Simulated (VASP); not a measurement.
Input of a VASP 6.6.1 run:

The input POSCAR:

```
GaN
1.0
    0.0000000000      2.1085152350      2.1085152350
    2.1085152350      0.0000000000      2.1085152350
    2.1085152350      2.1085152350      0.0000000000
Ga N
1 1
Direct
    0.0000000000      0.0000000000      0.0000000000
    0.5000000000      0.5000000000      0.5000000000
```

The input INCAR.step1:

```
ALGO = Normal ; EDIFF = 1E-8
ENCUT = 500 ; ISMEAR = 0
LASPH = True ; LCHARG = False
LMIXTAU = True ; LREAL = False
LWAVE = True ; METAGGA = R2SCAN
NELM = 100 ; PREC = Accurate
SIGMA = 0.01
```

The input INCAR.step2:

```
ALGO = Exact ; EDIFF = 1E-8
ENCUT = 500 ; ISMEAR = 0
ISTART = 1 ; LASPH = True
LCHARG = False ; LMIXTAU = True
LOPTICS = True ; LREAL = False
LWAVE = True ; METAGGA = R2SCAN
NBANDS = 39 ; NELM = 1
PREC = Accurate ; SIGMA = 0.01
```

Contents of INCAR.step3:

```
ALGO = EVGW0 ; EDIFF = 1E-8
ENCUT = 500 ; ENCUTGW = 200.0
ISMEAR = 0 ; ISTART = 1
LASPH = True ; LCHARG = False
LMIXTAU = True ; LREAL = False
LWAVE = False ; METAGGA = R2SCAN
NBANDS = 39 ; NBANDSGW = 17
NELMGW = 1 ; NOMEGA = 96
OMEGAMAX = 20 ; PREC = Accurate
PRECFOCK = Fast ; SIGMA = 0.01
```

File KPOINTS:

```
k-points
0
Gamma
  6 6 6
```

Potentials or basis: VASP PAW PBE potentials, release 64 (Ga_d_GW, N_GW).

Command:

```console
$ cat potpaw_PBE.64/Ga_d_GW/POTCAR potpaw_PBE.64/N_GW/POTCAR > POTCAR
$ cp INCAR.step1 INCAR
$ mpirun -np 1 vasp_std > vasp.out
$ cp INCAR.step2 INCAR
$ mpirun -np 1 vasp_std > vasp.out
$ cp INCAR.step3 INCAR
$ mpirun -np 1 vasp_std > vasp.out
```

Problem. Predict the quasiparticle gap.

Solution. 1.79 eV.

Problem. Predict the least direct quasiparticle gap.

Solution. 4.16 eV.

Problem. What does it give for the least direct gap of the starting levels on the mesh?

Solution. 3.39 eV.

Caveat: the k points lie up to 0.43 Å⁻¹ apart; bands, screening cutoff and mesh are small and nothing is extrapolated, so the quasiparticle values aren't converged; the structure was generated, so it needn't be the stable form of GaN.

The VASP run behind this (2 atoms in its input) took 2.8 min on one MPI rank of Intel Xeon 6975P-C (Granite Rapids). The host was shared with other jobs.
